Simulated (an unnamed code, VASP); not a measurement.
**Sr: VASP beside the unnamed code**

File INCAR:

```
SYSTEM = Sr
PREC = Accurate ; ENCUT = 520
EDIFF = 1E-6 ; ISMEAR = 0
SIGMA = 0.15 ; LREAL = .False.
LASPH = .True. ; NELM = 80
ALGO = Fast ; ISIF = 2
LWAVE = .False. ; LCHARG = .False.
GGA = PS ; NBANDS = 17
```

KPOINTS

```
Automatic mesh
0
Gamma
  12 12 8
  0 0 0
```

File POSCAR:

```
Sr
1.0
    4.4531298748      0.0000000000      0.0000000000
   -2.2265649374      3.3239880547      0.0000000000
    0.0000000000      0.0000000000      7.0387962796
Sr
2
Direct
    0.3333333333      0.6666666667      0.2500000000
    0.6666666667      0.3333333333      0.7500000000
```

Input for the unnamed code:

```yaml
crystal:
  lattice:
    - [4.4531298748, 0.0, 0.0]
    - [-2.2265649374, 3.3239880547, 0.0]
    - [0.0, 0.0, 7.0387962796]
  atoms:
    - { symbol: Sr, position: [0.3333333333, 0.6666666667, 0.25] }
    - { symbol: Sr, position: [0.6666666667, 0.3333333333, 0.75] }
basis:
  ecutwfc: 420
kpoints:
  mp_grid: { grid: [12, 12, 8] }
hamiltonian:
  xc: pbesol
  pseudopotentials: { kind: paw }
scf:
  occupations: { method: gaussian, width: 0.15 }
output:
  forces: true
  stress: true
  eigenvalues: true
```

Change from the starting cell: strain +e along x and -e along y +0.0733, strain +e along z and -e/2 along x and y +0.0233.

Alike in both runs: task single point; functional PBEsol; k mesh 12 × 12 × 8; occupations gaussian, width 0.15 eV; no spin polarisation.

```csv
,VASP,unnamed code
version,VASP 6.6.1,unnamed code
potentials or method,"VASP PAW PBE potentials, release 64 (Sr_sv)","scalar-relativistic, plane waves, PAW"
plane-wave cutoff (eV),520,420
valence electrons in the cell,20,20
```

```csv
,VASP,unnamed code,unnamed code less VASP
gap on the k mesh at the Fermi level (eV),none,none,-
pressure (GPa),0.1,0.1,-0.01
"traceless stress, the component that is largest in VASP (GPa)",1.42,1.42,-0.001
rms of the force components (eV/Å),0.069,0.069,-0.0004
```

VASP's potentials were made for PBE, not for PBEsol. Atom by atom the forces differ by 0.000 eV/Å (rms over components). A gap of «none» marks a metal or a gap that the smearing closes. The functional is the same, so the differences come from potentials, cutoffs and numerics.

How long it took:

- unnamed code: 27 s of wall time on 1 thread of an Arm Neoverse N1, started by `dft run input.yaml --threads 1 --pin off --max-ram 2048MiB --backend cpu --events-out ev --progress --plain --runs-dir out`.

Each run was timed once on a host shared with other jobs, which can slow it. A run may also have computed things that aren't shown. The unnamed code was a development build.
